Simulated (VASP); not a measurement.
# MnAlGe (P4/nmm) in VASP: a series of runs, part 2 of 2

VASP 6.6.1. Earlier steps stand in the parts before.

## Step 3: Single point, LDA, collinear spin, ferromagnetic start

Input file INCAR:

```
PREC = Accurate
ENCUT = 500
EDIFF = 1E-6
ISMEAR = -1
SIGMA = 0.05
LREAL = F
LASPH = T
NELM = 200
ALGO = Normal
ISIF = 2
LWAVE = F
LCHARG = F
ISPIN = 2
MAGMOM = 2.8 2.8 0 0 0 0
LORBIT = 11
LMAXMIX = 4
NBANDS = 43
GGA_COMPAT = F
```

Input file KPOINTS:

```
regular mesh
0
Gamma
  6 6 4
```

Input file POSCAR:

```
MnAlGe
1.0
    3.9140000000      0.0000000000      0.0000000000
    0.0000000000      3.9140000000      0.0000000000
    0.0000000000      0.0000000000      5.9330000000
Mn Al Ge
2 2 2
Direct
    0.0000000000      0.0000000000      0.0000000000
    0.5000000000      0.5000000000      0.0000000000
    0.5000000000      0.0000000000      0.7270000000
    0.0000000000      0.5000000000      0.2730000000
    0.5000000000      0.0000000000      0.2800000000
    0.0000000000      0.5000000000      0.7200000000
```

Potentials or basis: VASP PAW LDA potentials, release 64 (Mn_pv, Al, Ge_d).

Command:

```console
$ cat potpaw_LDA.64/Mn_pv/POTCAR potpaw_LDA.64/Al/POTCAR potpaw_LDA.64/Ge_d/POTCAR > POTCAR
$ mpirun -np 1 vasp_std > vasp.out
```

OUTCAR:

```text
PREC = Accurate
   ENCUT = 500
   EDIFF = 1E-6
   ISMEAR = -1
   LREAL = F
   LASPH = T
   NELM = 200
   ISIF = 2
   ISPIN = 2
   LORBIT = 11

 ion  position               nearest neighbor table
   1  0.000  0.000  0.000-   3 2.54   4 2.54   4 2.54   3 2.54   5 2.57   6 2.57   6 2.57   5 2.57
                             2 2.77   2 2.77   2 2.77   2 2.77
   2  0.500  0.500  0.000-   3 2.54   4 2.54   3 2.54   4 2.54   5 2.57   5 2.57   6 2.57   6 2.57
                             1 2.77   1 2.77   1 2.77   1 2.77
   3  0.500  0.000  0.727-   1 2.54   2 2.54   2 2.54   1 2.54   5 2.65   6 2.77   6 2.77   6 2.77
                             6 2.77
   4  0.000  0.500  0.273-   1 2.54   2 2.54   1 2.54   2 2.54   6 2.65   5 2.77   5 2.77   5 2.77
                             5 2.77
   5  0.500  0.000  0.280-   1 2.57   2 2.57   2 2.57   1 2.57   3 2.65   4 2.77   4 2.77   4 2.77
                             4 2.77
   6  0.000  0.500  0.720-   1 2.57   2 2.57   1 2.57   2 2.57   4 2.65   3 2.77   3 2.77   3 2.77
                             3 2.77

  LATTYP: Found a simple tetragonal cell.
 ALAT       =     3.9140000000
 C/A-ratio  =     1.5158405723

  Lattice vectors:

 A1 = (   3.9140000000,   0.0000000000,   0.0000000000)
 A2 = (   0.0000000000,   3.9140000000,   0.0000000000)
 A3 = (   0.0000000000,   0.0000000000,   5.9330000000)

Analysis of symmetry for initial positions (statically):
=====================================================================
 Subroutine PRICEL returns:
 Original cell was already a primitive cell.

 Routine SETGRP: Setting up the symmetry group for a
 simple tetragonal supercell.

 Subroutine GETGRP returns: Found 16 space group operations
 (whereof  8 operations were pure point group operations)
 out of a pool of 16 trial point group operations.

The static configuration has the point symmetry D_2d.
 The point group associated with its full space group is D_4h.

Analysis of symmetry for dynamics (positions and initial velocities):
=====================================================================
 Subroutine PRICEL returns:
 Original cell was already a primitive cell.

[... 195 lines left out ...]
      6     -40.2184      1.00000
[... 1069 lines left out ...]
     41      12.6775      0.00000
     42      12.6775      0.00000

 [... further k-points ...]

 spin component 2

 k-point     1 :       0.0000    0.0000    0.0000
  band No.  band energies     occupation
      1     -38.7498      1.00000
      2     -38.7498      1.00000
      3     -38.6398      1.00000
      4     -38.6136      1.00000
      5     -38.6136      1.00000
      6     -38.6063      1.00000
[... 1069 lines left out ...]
     41      13.1897      0.00000
     42      13.1897      0.00000

 [... further k-points ...]

 [bands above 42 left out]

------------------------ aborting loop because EDIFF is reached ----------------------------------------

  FORCE on cell =-STRESS in cart. coord.  units (eV):
  Direction    XX          YY          ZZ          XY          YZ          ZX
  --------------------------------------------------------------------------------------
  -------------------------------------------------------------------------------------
  Total       -4.7096414     -4.7096414     -6.6415616      0.0000000      0.0000000      0.0000000
  in kB      -83.0199435    -83.0199435   -117.0751707      0.0000000      0.0000000      0.0000000
  external PRESSURE =     -94.3716859 kB  Pullay stress =       0.0000000 kB

 VOLUME and BASIS-vectors are now :
 -----------------------------------------------------------------------------
  energy-cutoff  :      500.00
  volume of cell :       90.89
      direct lattice vectors                 reciprocal lattice vectors
     3.914000000  0.000000000  0.000000000     0.255493102  0.000000000  0.000000000
     0.000000000  3.914000000  0.000000000     0.000000000  0.255493102  0.000000000
     0.000000000  0.000000000  5.933000000     0.000000000  0.000000000  0.168548795

 POSITION                                       TOTAL-FORCE (eV/Angst)
 -----------------------------------------------------------------------------------
      0.00000      0.00000      0.00000         0.000000      0.000000     -0.000000
      1.95700      1.95700      0.00000         0.000000      0.000000     -0.000000
      1.95700      0.00000      4.31329         0.000000      0.000000     -0.501032
      0.00000      1.95700      1.61971         0.000000     -0.000000      0.501032
      1.95700      0.00000      1.66124         0.000000      0.000000     -0.318975
      0.00000      1.95700      4.27176        -0.000000      0.000000      0.318975
 -----------------------------------------------------------------------------------
    total drift:                                0.000000      0.000000      0.000000

  FREE ENERGIE OF THE ION-ELECTRON SYSTEM (eV)
  ---------------------------------------------------
  free  energy   TOTEN  =       -39.9721123921 eV

  energy  without entropy=      -39.9340835200  energy(sigma->0) =      -39.95309796

 total charge

# of ion       s       p       d       tot
------------------------------------------
    1        0.314   6.311   5.247  11.872
    2        0.314   6.311   5.247  11.872
    3        0.423   0.374   0.000   0.797
    4        0.423   0.374   0.000   0.797
    5        1.128   1.255  10.048  12.431
    6        1.128   1.255  10.048  12.431
--------------------------------------------------
tot          3.730  15.879  30.590  50.199

 magnetization (x)

# of ion       s       p       d       tot
------------------------------------------
    1        0.007   0.017   1.659   1.683
    2        0.007   0.017   1.659   1.683
    3       -0.010  -0.005   0.000  -0.015
    4       -0.010  -0.005   0.000  -0.015
    5       -0.004  -0.044   0.005  -0.043
    6       -0.004  -0.044   0.005  -0.043
--------------------------------------------------
tot         -0.012  -0.065   3.328   3.251
```

OSZICAR:

```text
N       E                     dE             d eps       ncg     rms          rms(c)
DAV:   1     0.615989992975E+03    0.61599E+03   -0.28838E+04  6954   0.293E+03
DAV:   2     0.510760988523E+02   -0.56491E+03   -0.53436E+03  5168   0.707E+02
DAV:   3    -0.382514022601E+02   -0.89328E+02   -0.86042E+02  5397   0.192E+02
DAV:   4    -0.427821738895E+02   -0.45308E+01   -0.44863E+01  6116   0.462E+01
DAV:   5    -0.428956629324E+02   -0.11349E+00   -0.11340E+00  5838   0.834E+00    0.208E+01
DAV:   6    -0.478295020379E+02   -0.49338E+01   -0.40689E+01  5570   0.473E+01    0.311E+01
DAV:   7    -0.400417617455E+02    0.77877E+01   -0.46388E+01  5775   0.398E+01    0.611E+00
DAV:   8    -0.400216791910E+02    0.20083E-01   -0.13992E+00  5773   0.594E+00    0.285E+00
DAV:   9    -0.399824438217E+02    0.39235E-01   -0.97645E-02  6066   0.168E+00    0.143E+00
DAV:  10    -0.399733355656E+02    0.91083E-02   -0.17639E-02  6671   0.834E-01    0.368E-01
DAV:  11    -0.399721587433E+02    0.11768E-02   -0.44261E-03  5726   0.428E-01    0.172E-01
DAV:  12    -0.399721051821E+02    0.53561E-04   -0.71937E-04  6299   0.167E-01    0.703E-02
DAV:  13    -0.399721148320E+02   -0.96499E-05   -0.37810E-05  5854   0.375E-02    0.369E-02
DAV:  14    -0.399721119236E+02    0.29085E-05   -0.11271E-05  5306   0.275E-02    0.148E-02
DAV:  15    -0.399721123921E+02   -0.46851E-06   -0.26595E-06  4383   0.992E-03
   1 F= -.39972112E+02 E0= -.39953098E+02  d E =-.380289E-01  mag=     3.3494
```

stdout:

```text
POSCAR found type information on POSCAR MnAlGe
 POSCAR found :  3 types and       6 ions
 scaLAPACK will be used
 LDA part: xc-table for (Slater(with rela. corr.)+CA(PZ))
 , standard interpolation
 POSCAR, INCAR and KPOINTS ok, starting setup
 FFT: planning ... GRIDC
 FFT: planning ... GRID_SOFT
 FFT: planning ... GRID
 WAVECAR not read
 entering main loop
```

It took 5.6 min on 1 thread of Oxide Virtual Turin-like, shared host; peak memory 0.25 GiB.

Results:

```yaml
Free_energy: -39.9721 eV
Pressure: -9.4 GPa
Largest_force: 0.501 eV/Å
Net_moment: 3.35 μB per cell
Site_moments: Mn +1.68; Al -0.01; Ge -0.04 μB
Valence_electrons_inside_the_program's_atomic_spheres: Mn 11.87; Al 0.80; Ge 12.43
```

Forces on the atoms (eV/Å):
```
Mn   0.000  0.000  0.000
Mn   0.000  0.000  0.000
Al   0.000  0.000 -0.501
Al   0.000  0.000  0.501
Ge   0.000  0.000 -0.319
Ge   0.000  0.000  0.319
```

Caveat: the cell stands under tension.
